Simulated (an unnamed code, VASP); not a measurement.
Two plane-wave programs on SbP

Contents of INCAR:

```
  ALGO = Normal
  EDIFF = 1E-7
  EDIFFG = -0.04
  ENCUT = 500
  GGA = PE
  GGA_COMPAT = False
  IBRION = 2
  ISIF = 3
  ISMEAR = 0
  LASPH = True
  LCHARG = False
  LREAL = False
  LWAVE = False
  NELM = 120
  NELMIN = 4
  NSW = 90
  PREC = Accurate
  SIGMA = 0.1
```

The input KPOINTS:

```
k-points
0
Gamma
  6 6 4
```

The input POSCAR:

```
SbP
1.0
    3.4545324900      0.0000000000      0.0000000000
   -0.0526834800      3.6271624300      0.0000000000
   -0.0039731100     -0.3274766800      5.0331357700
Sb P
2 2
Direct
    0.5005679700      0.5000479800      0.4992449900
    0.0001590000      0.9999979700      0.4991550100
    0.4878830000      0.4887810100      0.0007420000
    0.0112280000      0.0117830000      0.0011440000
```

Input for the unnamed code:

```yaml
crystal:
  lattice:
    - [3.45453249, 0.0, 0.0]
    - [-0.05268348, 3.62716243, 0.0]
    - [-0.00397311, -0.32747668, 5.03313577]
  atoms:
    - { symbol: Sb, position: [0.50056797, 0.50004798, 0.49924499] }
    - { symbol: Sb, position: [0.000159, 0.99999797, 0.49915501] }
    - { symbol: P, position: [0.487883, 0.48878101, 0.000742] }
    - { symbol: P, position: [0.011228, 0.011783, 0.001144] }
basis:
  ecutwfc: 420
kpoints:
  mp_grid: { grid: [6, 6, 4] }
hamiltonian:
  xc: pbe
scf:
  occupations: { method: gaussian, width: 0.1 }
  lower_state_search: "off"
output:
  forces: true
  stress: true
  eigenvalues: true
relax:
  adjacent_minimum: "off"
  f_tol: 0.04
  max_steps: 70
  cell: { stress_tol: 0.4 }
```

Alike in both runs: task relaxation of cell and atoms; functional PBE; k mesh 6 × 6 × 4; occupations gaussian, width 0.1 eV; no spin polarisation.

|  | VASP | unnamed code |
| --- | --- | --- |
| version | VASP 6.6.1 | unnamed code |
| potentials or method | VASP PAW PBE potentials, release 64 (Sb_d_GW, P) | scalar-relativistic, plane waves, PAW |
| plane-wave cutoff (eV) | 500 | 420 |
| valence electrons in the cell | 40 | 40 |

```csv
,VASP,unnamed code,unnamed code less VASP
"gap on the k mesh at the Fermi level, each at its own relaxed structure (eV)",none,none,-
relaxed volume (Å³/atom),25.74,25.90,+0.164
relaxed length of the cell vector where the two differ most in proportion (Å),4.845,4.878,+0.0335
```

A gap of «none» marks a metal or a gap that the smearing closes.

Neither program's run includes spin-orbit coupling. Noted on VASP's run: the volume moved by over 15 %.

Time and hardware:

|  | unnamed code | VASP |
| --- | --- | --- |
| wall time | 6.3 min | not given |
| run on | 1 thread | 1 core |
| processor | Arm Neoverse V1 | Intel Xeon 6975P-C (Granite Rapids) |
| launch command | `dft run input.yaml --threads 1 --pin off --max-ram 2560MiB --backend cpu --events-out ev --progress --plain --runs-dir out` | `mpirun -np 1 vasp_std > vasp.out` |

Each time is that of a single run on a host shared with other jobs, which can slow it. The unnamed code's time covers its whole relaxation, of 26 steps. The unnamed code was a development build.
